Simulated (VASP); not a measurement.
# KMgF3 (P4/mmm) in VASP: notebook

The runs below take KMgF3 through single point, with PBEsol.

All numbers are computed with VASP 6.6.1; they aren't measurements. Logs are shortened: lines on timing, memory, paths and dates and some standing lists are left out, and cuts for length are marked.

### Step 1. The cell of the first run

Symmetry: P4/mmm, No. 123, tetragonal system. Conventional cell: a = 3.812 Å, b = 3.812 Å, c = 4.110 Å, α = 90.00°, β = 90.00°, γ = 90.00°. K (site symmetry 4/mmm) has 12 F at 2.70 to 2.80 Å and 8 Mg at 3.39 Å within 3.6 Å. Mg (site symmetry 4/mmm) has 6 F at 1.91 to 2.05 Å within 2.5 Å. F (site symmetry mmm) has 2 Mg at 1.91 Å within 2.5 Å. F (site symmetry 4/mmm) has 2 Mg at 2.05 Å and 4 K at 2.70 Å and 8 F at 2.80 Å within 2.9 Å.

### Step 2. Single point, PBEsol (biaxial strain in the a-b plane: -4.5 %, then relaxed in part)

Contents of INCAR:

```
SYSTEM = KMgF3
ALGO = Normal
EDIFF = 1E-6
ENCUT = 520
GGA = PS
ISIF = 2
ISMEAR = 0
LASPH = .TRUE.
LCHARG = .FALSE.
LREAL = .FALSE.
LWAVE = .FALSE.
NBANDS = 24
NELM = 100
PREC = Accurate
SIGMA = 0.02
```

Contents of KPOINTS:

```
k-points
0
G
  6 6 6
  0 0 0
```

Contents of POSCAR:

```
KMgF3
1.0
    3.8116473578      0.0000000000      0.0000000000
    0.0000000000      3.8116473578      0.0000000000
    0.0000000000      0.0000000000      4.1095411169
K Mg F
1 1 3
Direct
    0.5000000000      0.5000000000      0.5000000000
    0.0000000000      0.0000000000      0.0000000000
    0.0000000000      0.5000000000      0.0000000000
    0.0000000000      0.0000000000      0.5000000000
    0.5000000000      0.0000000000      0.0000000000
```

Potentials or basis: VASP PAW PBE potentials, release 64 (K_sv, Mg, F).

On the command line:

```console
$ cat potpaw_PBE.64/K_sv/POTCAR potpaw_PBE.64/Mg/POTCAR potpaw_PBE.64/F/POTCAR > POTCAR
$ mpirun -np 1 vasp_std > vasp.out
```

OUTCAR:

```text
SYSTEM = KMgF3
   EDIFF = 1E-6
   ENCUT = 520
   GGA = PS
   ISIF = 2
   ISMEAR = 0
   LASPH = .TRUE.
   LREAL = .FALSE.
   NELM = 100
   PREC = Accurate

 ion  position               nearest neighbor table
   1  0.500  0.500  0.500-   4 2.70   4 2.70   4 2.70   4 2.70   5 2.80   3 2.80   5 2.80   5 2.80
                             3 2.80   5 2.80   3 2.80   3 2.80   2 3.39   2 3.39   2 3.39   2 3.39
   2  0.000  0.000  0.000-   3 1.91   5 1.91   3 1.91   5 1.91   4 2.05   4 2.05   1 3.39   1 3.39
                             1 3.39   1 3.39   1 3.39   1 3.39   1 3.39   1 3.39
   3  0.000  0.500  0.000-   2 1.91   2 1.91   1 2.80   1 2.80   1 2.80   1 2.80
   4  0.000  0.000  0.500-   2 2.05   2 2.05   1 2.70   1 2.70   1 2.70   1 2.70
   5  0.500  0.000  0.000-   2 1.91   2 1.91   1 2.80   1 2.80   1 2.80   1 2.80

  LATTYP: Found a simple tetragonal cell.
 ALAT       =     3.8116473578
 C/A-ratio  =     1.0781535465

  Lattice vectors:

 A1 = (   3.8116473578,   0.0000000000,   0.0000000000)
 A2 = (   0.0000000000,   3.8116473578,   0.0000000000)
 A3 = (   0.0000000000,   0.0000000000,   4.1095411169)

Analysis of symmetry for initial positions (statically):
=====================================================================
 Subroutine PRICEL returns:
 Original cell was already a primitive cell.

 Routine SETGRP: Setting up the symmetry group for a
 simple tetragonal supercell.

 Subroutine GETGRP returns: Found 16 space group operations
 (whereof 16 operations were pure point group operations)
 out of a pool of 16 trial point group operations.

The static configuration has the point symmetry D_4h.

Analysis of symmetry for dynamics (positions and initial velocities):
=====================================================================
 Subroutine PRICEL returns:
 Original cell was already a primitive cell.

 Routine SETGRP: Setting up the symmetry group for a
 simple tetragonal supercell.

 Subroutine GETGRP returns: Found 16 space group operations
 (whereof 16 operations were pure point group operations)
 out of a pool of 16 trial point group operations.

The dynamic configuration has the point symmetry D_4h.

 Subroutine INISYM returns: Found 16 space group operations
 (whereof 16 operations are pure point group operations),
 and found     1 'primitive' translations

----------------------------------------------------------------------------------------

                                     Primitive cell

  volume of cell :      59.7061

[... 97 lines left out ...]
   NSW    =      0    number of steps for IOM
   IBRION =     -1    ionic relax: 0-MD 1-quasi-New 2-CG
   NFREE  =      0    steps in history (QN), initial steepest desc. (CG)
   ISIF   =      2    stress and relaxation
   ISYM   =      2    0-nonsym 1-usesym 2-fastsym
   POTIM  = 0.5000    time-step for ionic-motion
   TEBEG  =    0.0;   TEEND  =   0.0 temperature during run
   PSTRESS=    0.0 pullay stress
   NELECT =      32.0000    total number of electrons
   NUPDOWN=      -1.0000    fix difference up-down
   EMIN   =  10.00;   EMAX   =-10.00  energy-range for DOS
   EFERMI =   0.00;   METHOD = LEGACY
   ISMEAR =     0;   SIGMA  =   0.02  broadening in eV -4-tet -1-fermi 0-gaus
   EFERMI_NEDOS =   21; number of points for ismear=-14 and -15
   IALGO  =     38    algorithm
   IMIX   =      4    mixing-type and parameters
     AMIX     =   0.40;   BMIX     =  1.00
     AMIX_MAG =   1.60;   BMIX_MAG =  1.00
  volume/ion in A,a.u.               =      11.94        80.58
  Fermi-wavevector in a.u.,A,eV,Ry     =   1.329797  2.512951 24.059987  1.768359
  Thomas-Fermi vector in A             =   2.458932
   LORBIT       =      0    0 simple, 1 ext, 2 COOP (PROOUT), +10 PAW based schemes
   GGA     = PS    functional components
   LHFCALC =     F    Hartree Fock is set to
   AEXX    =    0.0000 exact exchange contribution
   IVDW    =     0    specifies the selected vdW correction
   LEPSILON=     F    determine dielectric tensor
   LRPA    =     F    only Hartree local field effects (RPA)
 non-spin polarized calculation
 Gauss-broadening in eV      SIGMA  =   0.02
  energy-cutoff  :      520.00
  volume of cell :       59.71
 maximum number of plane-waves:      1626
   NGX = 15   NGY = 15   NGZ = 15

 number of electron      32.0000009 magnetization

 Free energy of the ion-electron system (eV)
  ---------------------------------------------------
  ext. energy  EPLUGINS =         0.00000000
  ---------------------------------------------------
  free energy    TOTEN  =       -25.11664625 eV

  energy without entropy =      -25.11664625  energy(sigma->0) =      -25.11664625

 E-fermi :  -1.2526     XC(G=0): -10.2499

 val. band max:       -1.3338476751   @ k =   0.5000   0.5000   0.5000
 cond. band min:       6.1576230316   @ k =   0.0000   0.0000   0.0000
 fundamental gap:      7.4914707066
 Fermi energy:        -1.2525818277

 k-point     1 :       0.0000    0.0000    0.0000
  band No.  band energies     occupation
      1     -26.7693      2.00000
      2     -21.6407      2.00000
      3     -20.9100      2.00000
      4     -20.6901      2.00000
      5     -10.4018      2.00000
      6     -10.3104      2.00000
[... 637 lines left out ...]
     23      13.4109      0.00000
     24      13.7486      0.00000

 [... further k-points ...]

------------------------ aborting loop because EDIFF is reached ----------------------------------------

  FORCE on cell =-STRESS in cart. coord.  units (eV):
  Direction    XX          YY          ZZ          XY          YZ          ZX
  --------------------------------------------------------------------------------------
  -------------------------------------------------------------------------------------
  Total        3.2548081      3.2548081     -0.1321633      0.0000000      0.0000000      0.0000000
  in kB       87.3408081     87.3408081     -3.5465217      0.0000000      0.0000000      0.0000000
  external PRESSURE =      57.0450315 kB  Pullay stress =       0.0000000 kB

 VOLUME and BASIS-vectors are now :
 -----------------------------------------------------------------------------
  energy-cutoff  :      520.00
  volume of cell :       59.71
      direct lattice vectors                 reciprocal lattice vectors
     3.811647358  0.000000000  0.000000000     0.262353756  0.000000000  0.000000000
     0.000000000  3.811647358  0.000000000     0.000000000  0.262353756  0.000000000
     0.000000000  0.000000000  4.109541117     0.000000000  0.000000000  0.243336171

 POSITION                                       TOTAL-FORCE (eV/Angst)
 -----------------------------------------------------------------------------------
      1.90582      1.90582      2.05477         0.000000      0.000000      0.000000
      0.00000      0.00000      0.00000         0.000000      0.000000      0.000000
      0.00000      1.90582      0.00000         0.000000      0.000000      0.000000
      0.00000      0.00000      2.05477         0.000000      0.000000      0.000000
      1.90582      0.00000      0.00000         0.000000      0.000000      0.000000
 -----------------------------------------------------------------------------------
    total drift:                                0.000000      0.000000     -0.000000

  FREE ENERGIE OF THE ION-ELECTRON SYSTEM (eV)
  ---------------------------------------------------
  free  energy   TOTEN  =       -25.1166462479 eV

  energy  without entropy=      -25.1166462479  energy(sigma->0) =      -25.11664625
```

OSZICAR:

```text
N       E                     dE             d eps       ncg     rms          rms(c)
DAV:   1     0.216567721541E+03    0.21657E+03   -0.17632E+04  1992   0.130E+03
DAV:   2    -0.160671450380E+02   -0.23263E+03   -0.22247E+03  2456   0.340E+02
DAV:   3    -0.266635623953E+02   -0.10596E+02   -0.10543E+02  2920   0.670E+01
DAV:   4    -0.270138934333E+02   -0.35033E+00   -0.35031E+00  2472   0.803E+00
DAV:   5    -0.270157479637E+02   -0.18545E-02   -0.18545E-02  2600   0.616E-01    0.832E+00
DAV:   6    -0.251451191928E+02    0.18706E+01   -0.56887E+00  2184   0.181E+01    0.439E+00
DAV:   7    -0.251265345630E+02    0.18585E-01   -0.25435E-01  2336   0.295E+00    0.261E+00
DAV:   8    -0.251172086167E+02    0.93259E-02   -0.65314E-02  2448   0.232E+00    0.310E-01
DAV:   9    -0.251165173754E+02    0.69124E-03   -0.14218E-02  2448   0.857E-01    0.146E-01
DAV:  10    -0.251166480840E+02   -0.13071E-03   -0.85265E-04  2296   0.199E-01    0.119E-01
DAV:  11    -0.251166600709E+02   -0.11987E-04   -0.42915E-05  2616   0.551E-02    0.657E-02
DAV:  12    -0.251166454340E+02    0.14637E-04   -0.11299E-04  2216   0.779E-02    0.938E-03
DAV:  13    -0.251166462479E+02   -0.81391E-06   -0.32223E-06  2312   0.123E-02
   1 F= -.25116646E+02 E0= -.25116646E+02  d E =-.529895E-11
```

Run time: 49 s. Hardware: 1 thread of Oxide Virtual Turin-like, shared host; peak memory 0.16 GiB.

Results:

* Free energy: -25.1166 eV
* Pressure: 5.7 GPa
* Band gap on the k mesh: 7.49 eV (least direct gap 7.86 eV)

Stress tensor (GPa, compression positive):
```
 8.73  0.00  0.00
 0.00  8.73  0.00
 0.00  0.00 -0.35
```

Caveat: the cell differs from its parent crystal (biaxial strain in the a-b plane: -4.5 %, then relaxed in part); the stress differs along the axes, from -0 to 9 GPa; the PAW data sets were made with another functional, which shifts forces and pressure a little. A k mesh can miss the band edges.

### Step 3. Single point, PBEsol (biaxial strain in the a-b plane: -4.5 %)

Contents of INCAR:

```
ALGO = Normal
EDIFF = 1E-7
ENCUT = 520
GGA = PS
ISIF = 2
ISMEAR = 0
LASPH = T
LCHARG = T
LELF = T
LREAL = F
LVHAR = T
LWAVE = F
NBANDS = 24
NELM = 100
PREC = Accurate
SIGMA = 0.02
```

Contents of KPOINTS:

```
k-points
0
Gamma
  6 6 6
```

POSCAR, as its differences from that of step 2:

```diff
@@ -4,3 +4,3 @@
     0.0000000000      3.8116473578      0.0000000000
-    0.0000000000      0.0000000000      4.1095411169
+    0.0000000000      0.0000000000      4.0990176298
 K Mg F
```

Potentials or basis: VASP PAW PBE potentials, release 64 (K_sv, Mg, F).

On the command line:

```console
$ cat potpaw_PBE.64/K_sv/POTCAR potpaw_PBE.64/Mg/POTCAR potpaw_PBE.64/F/POTCAR > POTCAR
$ mpirun -np 1 vasp_std > vasp.out
```

Wall time 57 s (1 thread of Oxide Virtual Turin-like, shared host); peak memory 0.16 GiB.

It converged, with:

```yaml
Free_energy: -25.1165 eV
Pressure: 5.9 GPa
Band_gap_on_the_k_mesh: 7.51 eV (least direct gap 7.89 eV)
```

Stress tensor (GPa, compression positive):
```
8.89 0.00 0.00
0.00 8.89 0.00
0.00 0.00 0.00
```

Levels at points of the mesh, in eV from the valence-band top:
```tsv
k point	band 12	band 13	band 14	band 15	band 16	band 17	band 18	band 19	band 20	band 21
(0.00, 0.00, 0.00)	-0.70	-0.70	-0.38	-0.37	-0.37	7.51	9.78	10.14	12.07	12.07
(0.50, 0.00, 0.00)	-1.17	-1.10	-1.04	-0.65	-0.61	10.36	10.88	11.30	12.62	12.85
(0.50, 0.50, 0.00)	-1.40	-1.34	-0.79	-0.79	-0.01	11.16	12.07	12.60	12.60	13.17
(0.00, 0.00, 0.50)	-1.06	-0.77	-0.77	-0.62	-0.62	10.11	10.73	10.75	12.98	12.98
(0.50, 0.00, 0.50)	-1.20	-1.15	-1.14	-1.05	-0.15	11.03	11.70	12.76	12.96	13.07
(0.50, 0.50, 0.50)	-1.34	-1.14	-0.09	-0.09	0.00	10.44	10.44	10.49	13.58	14.56
```

Caveat: the cell differs from its parent crystal (biaxial strain in the a-b plane: -4.5 %); the stress differs along the axes, from -0 to 9 GPa; the PAW data sets were made with another functional, which shifts forces and pressure a little. A k mesh can miss the band edges.

### Step 4. Single point, PBEsol

Contents of INCAR:

```
  ALGO = Normal
  EDIFF = 1E-6
  ENCUT = 520
  GGA = PS
  ISIF = 2
  ISMEAR = 0
  LASPH = T
  LCHARG = F
  LREAL = F
  LWAVE = F
  NBANDS = 24
  NELM = 100
  PREC = Accurate
  SIGMA = 0.02
```

KPOINTS is that of step 3.

POSCAR, as its differences from that of step 3:

```diff
@@ -4,3 +4,3 @@
     0.0000000000      3.8116473578      0.0000000000
-    0.0000000000      0.0000000000      4.0990176298
+    0.0000000000      0.0000000000      4.1095411169
 K Mg F
```

On the command line:

```console
$ cat potpaw_PBE.64/K_sv/POTCAR potpaw_PBE.64/Mg/POTCAR potpaw_PBE.64/F/POTCAR > POTCAR
$ mpirun -np 1 vasp_std > vasp.out
```

It took 46 s on 1 thread of Oxide Virtual Turin-like, shared host; peak memory 0.16 GiB.

It converged, with:

```yaml
Free_energy: -25.1166 eV
Pressure: 5.7 GPa
Band_gap_on_the_k_mesh: 7.49 eV (least direct gap 7.86 eV)
```

Stress tensor (GPa, compression positive):
```
 8.73  0.00  0.00
 0.00  8.73  0.00
 0.00  0.00 -0.35
```

Levels at points of the mesh, in eV from the valence-band top:
```tsv
k point	band 13	band 14	band 15	band 16	band 17	band 18	band 19	band 20
(0.00, 0.00, 0.00)	-0.69	-0.38	-0.37	-0.37	7.49	9.77	10.14	12.06
(0.50, 0.00, 0.00)	-1.10	-1.03	-0.65	-0.61	10.34	10.85	11.30	12.59
(0.50, 0.50, 0.00)	-1.35	-0.79	-0.79	-0.01	11.14	12.07	12.58	12.58
(0.00, 0.00, 0.50)	-0.76	-0.76	-0.62	-0.62	10.09	10.71	10.72	12.96
(0.50, 0.00, 0.50)	-1.16	-1.15	-1.05	-0.15	11.00	11.69	12.72	12.94
(0.50, 0.50, 0.50)	-1.14	-0.09	-0.09	0.00	10.43	10.43	10.48	13.54
```

Caveat: the stress differs along the axes, from -0 to 9 GPa; the PAW data sets were made with another functional, which shifts forces and pressure a little. A k mesh can miss the band edges.
